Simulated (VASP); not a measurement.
# Tl (P6_3/mmc) in VASP: single point with PBEsol

Aim: the single point of Tl with PBEsol.

All numbers are computed with VASP 6.6.1; they aren't measurements. Logs are shortened: lines on timing, memory, paths and dates and some standing lists are left out, and cuts for length are marked.

## (1) The cell of the first run

Symmetry: P6_3/mmc, No. 194, hexagonal system. Conventional cell: a = 5.294 Å, b = 5.294 Å, c = 8.628 Å, α = 90.00°, β = 90.00°, γ = 120.00°. Tl (site symmetry 3m) has 4 Tl at 3.16 to 3.52 Å within 4.2 Å.

## (2) Single point, PBEsol

File INCAR:

```
SYSTEM = Tl
ALGO = Normal ; EDIFF = 1E-6
ENCUT = 520 ; GGA = PS
ISIF = 2 ; ISMEAR = -1
LASPH = .True. ; LCHARG = .True.
LELF = .True. ; LREAL = .False.
LVHAR = .True. ; LWAVE = .False.
NBANDS = 34 ; NELM = 80
PREC = Accurate ; SIGMA = 0.15
```

File KPOINTS:

```
k-points
0
Gamma
  5 5 3
  0 0 0
```

File POSCAR:

```
Tl
1.0
    5.2941070000      0.0000000000      0.0000000000
   -2.6470540000      4.5848320000      0.0000000000
    0.0000000000      0.0000000000      8.6283390000
Tl
4
Direct
    0.3333333333      0.6666666667      0.4537340000
    0.6666666667      0.3333333333      0.9537340000
    0.6666666667      0.3333333333      0.5462660000
    0.3333333333      0.6666666667      0.0462660000
```

Potentials or basis: VASP PAW PBE potentials, release 64 (Tl_d).

The run is started by

```sh
$ cat potpaw_PBE.64/Tl_d/POTCAR > POTCAR
$ mpirun -np 1 vasp_std > vasp.out
```

OUTCAR:

```text
SYSTEM = Tl
   EDIFF = 1E-6
   ENCUT = 520
   GGA = PS
   ISIF = 2
   ISMEAR = -1
   LASPH = .True.
   LREAL = .False.
   NELM = 80
   PREC = Accurate

 ion  position               nearest neighbor table
   1  0.333  0.667  0.454-   3 3.16   3 3.16   3 3.16   4 3.52
   2  0.667  0.333  0.954-   4 3.16   4 3.16   4 3.16   3 3.52
   3  0.667  0.333  0.546-   1 3.16   1 3.16   1 3.16   2 3.52
   4  0.333  0.667  0.046-   2 3.16   2 3.16   2 3.16   1 3.52

  LATTYP: Found a hexagonal cell.
 ALAT       =     5.2941070000
 C/A-ratio  =     1.6298006444

  Lattice vectors:

 A1 = (   5.2941070000,   0.0000000000,   0.0000000000)
 A2 = (  -2.6470540000,   4.5848320000,   0.0000000000)
 A3 = (   0.0000000000,   0.0000000000,   8.6283390000)

Analysis of symmetry for initial positions (statically):
=====================================================================
 Subroutine PRICEL returns:
 Original cell was already a primitive cell.

 Routine SETGRP: Setting up the symmetry group for a
 hexagonal supercell.

 Subroutine GETGRP returns: Found 24 space group operations
 (whereof 12 operations were pure point group operations)
 out of a pool of 24 trial point group operations.

The static configuration has the point symmetry D_3d.
 The point group associated with its full space group is D_6h.

Analysis of symmetry for dynamics (positions and initial velocities):
=====================================================================
 Subroutine PRICEL returns:
 Original cell was already a primitive cell.

 Routine SETGRP: Setting up the symmetry group for a
 hexagonal supercell.

 Subroutine GETGRP returns: Found 24 space group operations
 (whereof 12 operations were pure point group operations)
 out of a pool of 24 trial point group operations.

The dynamic configuration has the point symmetry D_3d.
 The point group associated with its full space group is D_6h.

 Subroutine INISYM returns: Found 24 space group operations
 (whereof 12 operations are pure point group operations),
 and found     1 'primitive' translations

----------------------------------------------------------------------------------------

                                     Primitive cell

  volume of cell :     209.4321

  direct lattice vectors                    reciprocal lattice vectors
     5.294107000  0.000000000  0.000000000     0.188889269  0.109055271  0.000000000
    -2.647054000  4.584832000  0.000000000     0.000000000  0.218110500  0.000000000
     0.000000000  0.000000000  8.628339000     0.000000000  0.000000000  0.115897162

  length of vectors
     5.294107000  5.294107984  8.628339000     0.218110541  0.218110500  0.115897162

  position of ions in fractional coordinates (direct lattice)
     0.333333333  0.666666667  0.453734000
     0.666666667  0.333333333  0.953734000
     0.666666667  0.333333333  0.546266000
     0.333333333  0.666666667  0.046266000

  ion indices of the primitive-cell ions
   primitive index   ion index
                 1           1
                 2           2
                 3           3
                 4           4

----------------------------------------------------------------------------------------

 KPOINTS: k-points

Automatic generation of k-mesh.
 Grid dimensions read from file:
 generate k-points for:    5    5    3

 Generating k-lattice:

  Cartesian coordinates                     Fractional coordinates (reciprocal lattice)
     0.037777854  0.021811054  0.000000000     0.200000000 -0.000000000  0.000000000
     0.000000000  0.043622100  0.000000000     0.000000000  0.200000000  0.000000000
     0.000000000  0.000000000  0.038632387     0.000000000  0.000000000  0.333333333

  Length of vectors
     0.043622108  0.043622100  0.038632387

  Shift w.r.t. Gamma in fractional coordinates (k-lattice)
     0.000000000  0.000000000  0.000000000

 Subroutine IBZKPT returns following result:
 ===========================================

 Found     10 irreducible k-points:

 Following reciprocal coordinates:
            Coordinates               Weight
  0.000000  0.000000  0.000000      1.000000
  0.200000 -0.000000  0.000000      6.000000
  0.400000 -0.000000  0.000000      6.000000
  0.200000  0.200000  0.000000      6.000000
  0.400000  0.200000  0.000000      6.000000
  0.000000  0.000000  0.333333      2.000000
  0.200000 -0.000000  0.333333     12.000000
  0.400000 -0.000000  0.333333     12.000000
  0.200000  0.200000  0.333333     12.000000
  0.400000  0.200000  0.333333     12.000000
   k-points           NKPTS =     10   k-points in BZ     NKDIM =     10   number of bands    NBANDS=     34
   number of dos      NEDOS =    301   number of ions     NIONS =      4
   total plane-waves  NPLWV = 102400
   dimension x,y,z NGX =    40 NGY =   40 NGZ =   64
   dimension x,y,z NGXF=    80 NGYF=   80 NGZF=  128
   ions per type =               4
   NGX,Y,Z   is equivalent  to a cutoff of  12.56, 12.56, 12.33 a.u.
   NGXF,Y,Z  is equivalent  to a cutoff of  25.12, 25.12, 24.66 a.u.
 SYSTEM =  Tl
   PREC   = accura    normal or accurate (medium, high low for compatibility)
   ISTART =      0    job   : 0-new  1-cont  2-samecut
   ICHARG =      2    charge: 1-file 2-atom 10-const
   ISPIN  =      1    spin polarized calculation?
   LNONCOLLINEAR =      F non collinear calculations
   LSORBIT =      F    spin-orbit coupling
   LASPH  =      T    aspherical Exc in radial PAW
   ENCUT  =  520.0 eV  38.22 Ry    6.18 a.u.   9.84  9.84 16.04*2*pi/ulx,y,z
   NELM   =     80;   NELMIN=  2; NELMDL= -5     # of ELM steps
   EDIFF  = 0.1E-05   stopping-criterion for ELM
   LREAL  =      F    real-space projection
   EDIFFG = 0.1E-04   stopping-criterion for IOM
   NSW    =      0    number of steps for IOM
   IBRION =     -1    ionic relax: 0-MD 1-quasi-New 2-CG
   NFREE  =      0    steps in history (QN), initial steepest desc. (CG)
   ISIF   =      2    stress and relaxation
   ISYM   =      2    0-nonsym 1-usesym 2-fastsym
   POTIM  = 0.5000    time-step for ionic-motion
   TEBEG  =    0.0;   TEEND  =   0.0 temperature during run
   PSTRESS=    0.0 pullay stress
   NELECT =      52.0000    total number of electrons
   NUPDOWN=      -1.0000    fix difference up-down
   EMIN   =  10.00;   EMAX   =-10.00  energy-range for DOS
   EFERMI =   0.00;   METHOD = LEGACY
   ISMEAR =    -1;   SIGMA  =   0.15  broadening in eV -4-tet -1-fermi 0-gaus
   EFERMI_NEDOS =   21; number of points for ismear=-14 and -15
   IALGO  =     38    algorithm
   IMIX   =      4    mixing-type and parameters
     AMIX     =   0.40;   BMIX     =  1.00
     AMIX_MAG =   1.60;   BMIX_MAG =  1.00
  volume/ion in A,a.u.               =      52.36       353.33
  Fermi-wavevector in a.u.,A,eV,Ry     =   1.028951  1.944436 14.405044  1.058741
  Thomas-Fermi vector in A             =   2.162974
   LORBIT       =      0    0 simple, 1 ext, 2 COOP (PROOUT), +10 PAW based schemes
   GGA     = PS    functional components
   LHFCALC =     F    Hartree Fock is set to
   AEXX    =    0.0000 exact exchange contribution
   IVDW    =     0    specifies the selected vdW correction
   LEPSILON=     F    determine dielectric tensor
   LRPA    =     F    only Hartree local field effects (RPA)
 non-spin polarized calculation
  energy-cutoff  :      520.00
  volume of cell :      209.43
 maximum number of plane-waves:      5653
 NGX is ok and might be reduce to    40

 number of electron      51.9999997 magnetization

 Free energy of the ion-electron system (eV)
  ---------------------------------------------------
  ext. energy  EPLUGINS =         0.00000000
  ---------------------------------------------------
  free energy    TOTEN  =        -8.46181576 eV

  energy without entropy =       -8.21961619  energy(sigma->0) =       -8.34071597

 E-fermi :   1.7886     XC(G=0):  -7.3947

 val. band max:        1.7797946267   @ k =   0.0000   0.0000   0.3333
 cond. band min:       1.7950237225   @ k =   0.4000   0.2000   0.3333
 fundamental gap:      0.0152290958
 Fermi energy:         1.7886498443

 k-point     1 :       0.0000    0.0000    0.0000
  band No.  band energies     occupation
      1      -9.9965      2.00000
      2      -9.9965      2.00000
      3      -9.9714      2.00000
      4      -9.9714      2.00000
      5      -9.9517      2.00000
      6      -9.9164      2.00000
[... 26 lines left out ...]
     33       5.2333      0.00000
     34       6.0259      0.00000

 k-point     2 :       0.2000   -0.0000    0.0000
  band No.  band energies     occupation
      1     -10.0342      2.00000
      2     -10.0321      2.00000
      3     -10.0097      2.00000
      4     -10.0002      2.00000
      5      -9.9756      2.00000
      6      -9.8784      2.00000
[... 26 lines left out ...]
     33       5.9660      0.00000
     34       6.4159      0.00000

 k-point     3 :       0.4000   -0.0000    0.0000
  band No.  band energies     occupation
      1     -10.0609      2.00000
      2     -10.0573      2.00000
      3     -10.0446      2.00000
      4     -10.0195      2.00000
      5     -10.0099      2.00000
      6      -9.8884      2.00000
[... 26 lines left out ...]
     33       6.5854      0.00000
     34       6.6407      0.00000
[... 186 lines left out ...]
 k-point     9 :       0.2000    0.2000    0.3333
  band No.  band energies     occupation
      1     -10.0789      2.00000
      2     -10.0709      2.00000
      3     -10.0256      2.00000
      4     -10.0050      2.00000
      5      -9.9704      2.00000
      6      -9.9150      2.00000
[... 26 lines left out ...]
     33       5.8976      0.00000
     34       6.3891      0.00000

 k-point    10 :       0.4000    0.2000    0.3333
  band No.  band energies     occupation
      1     -10.1077      2.00000
      2     -10.1007      2.00000
      3     -10.0148      2.00000
      4     -10.0041      2.00000
      5      -9.9671      2.00000
      6      -9.9359      2.00000
[... 26 lines left out ...]
     33       6.0359      0.00000
     34       7.1497      0.00000

------------------------ aborting loop because EDIFF is reached ----------------------------------------

  FORCE on cell =-STRESS in cart. coord.  units (eV):
  Direction    XX          YY          ZZ          XY          YZ          ZX
  --------------------------------------------------------------------------------------
  -------------------------------------------------------------------------------------
  Total       -2.7253008     -2.7253018     -4.1244728      0.0000003      0.0000000     -0.0000000
  in kB      -20.8488299    -20.8488376    -31.5526389      0.0000023      0.0000000     -0.0000000
  external PRESSURE =     -24.4167688 kB  Pullay stress =       0.0000000 kB

 VOLUME and BASIS-vectors are now :
 -----------------------------------------------------------------------------
  energy-cutoff  :      520.00
  volume of cell :      209.43
      direct lattice vectors                 reciprocal lattice vectors
     5.294107000  0.000000000  0.000000000     0.188889269  0.109055271  0.000000000
    -2.647054000  4.584832000  0.000000000     0.000000000  0.218110500  0.000000000
     0.000000000  0.000000000  8.628339000     0.000000000  0.000000000  0.115897162

 POSITION                                       TOTAL-FORCE (eV/Angst)
 -----------------------------------------------------------------------------------
     -0.00000      3.05655      3.91497         0.000000      0.000000     -0.012020
      2.64705      1.52828      8.22914        -0.000000      0.000000     -0.012020
      2.64705      1.52828      4.71337        -0.000000     -0.000000      0.012020
     -0.00000      3.05655      0.39920         0.000000     -0.000000      0.012020
 -----------------------------------------------------------------------------------
    total drift:                               -0.000000     -0.000000      0.000000

  FREE ENERGIE OF THE ION-ELECTRON SYSTEM (eV)
  ---------------------------------------------------
  free  energy   TOTEN  =        -8.4618157567 eV

  energy  without entropy=       -8.2196161898  energy(sigma->0) =       -8.34071597
```

It took 78 s on 1 thread of AMD EPYC 7R13 (Zen 3), shared host; peak memory 0.28 GiB.

What came out:

```
Free energy            : -8.4618 eV
Pressure               : -2.4 GPa
Largest force          : 0.012 eV/Å
Band gap on the k mesh : zero (bands 26 and 27 overlap by 1.15 eV)
```

Forces in eV/Å, atoms in the order of the input:
```
Tl   0.000  0.000 -0.012
Tl   0.000  0.000 -0.012
Tl   0.000  0.000  0.012
Tl   0.000  0.000  0.012
```

Stress tensor (GPa, compression positive):
```
-2.08  0.00  0.00
 0.00 -2.08  0.00
 0.00  0.00 -3.16
```

Caveat: the PAW data sets were made with another functional, which shifts forces and pressure a little; spin-orbit coupling is left out, which moves the levels of the heavy elements.
